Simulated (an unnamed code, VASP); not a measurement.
## Two plane-wave programs on MgGaC4N4

```
Mg Ga C N
1.0
     6.03306    0.00000    0.00000
     0.00000    6.03306    0.00000
     0.00000    0.00000    6.03306
Mg Ga C N
1 1 4 4
Direct
  0.00000 0.00000 0.00000
  0.50000 0.50000 0.50000
  0.20685 0.20685 0.20685
  0.20685 0.79315 0.79315
  0.79315 0.20685 0.79315
  0.79315 0.79315 0.20685
  0.31956 0.31956 0.31956
  0.31956 0.68044 0.68044
  0.68044 0.31956 0.68044
  0.68044 0.68044 0.31956
```

Alike in both runs: functional PBE; k mesh 4 × 4 × 4; occupations gaussian, width 0.1 eV; no spin polarisation.

The unnamed code relaxed the structure, and its values are those at the end. VASP's run is a single point on that final structure, the one shown.

|  | VASP | unnamed code |
| --- | --- | --- |
| version | VASP 6.6.1 | unnamed code |
| potentials or method | VASP PAW PBE potentials, release 64 (Mg_sv, Ga_d, C_h, N_h) | scalar-relativistic, plane waves, PAW |
| plane-wave cutoff (eV) | 1330 | 420 |
| valence electrons in the cell | 59 | 59 |

|  | VASP | unnamed code | unnamed code less VASP |
| --- | --- | --- | --- |
| gap on the k mesh at the Fermi level (eV) | none | none | - |
| pressure (GPa) | 0.1 | 0.2 | +0.09 |
| rms of the force components (eV/Å) | 0.022 | 0.010 | -0.0120 |

A gap of «none» marks a metal or a gap that the smearing closes.

Time and hardware:

|  | unnamed code | VASP |
| --- | --- | --- |
| wall time | 14 s | not given |
| run on | 1 thread | 1 core |
| processor | AMD EPYC 9R45 (Zen 5) | AMD EPYC 7571 |
| launch command | `dft run input.yaml --threads 1 --pin off --max-ram 2560MiB --backend cpu --events-out ev --progress --plain --runs-dir out` | `mpirun -np 1 vasp_std > vasp.out` |

Each time is that of a single run on a shared host, so it is rough. The unnamed code's time covers its whole relaxation, of 5 steps. The unnamed code was a development build. These times show the scale of the cost.
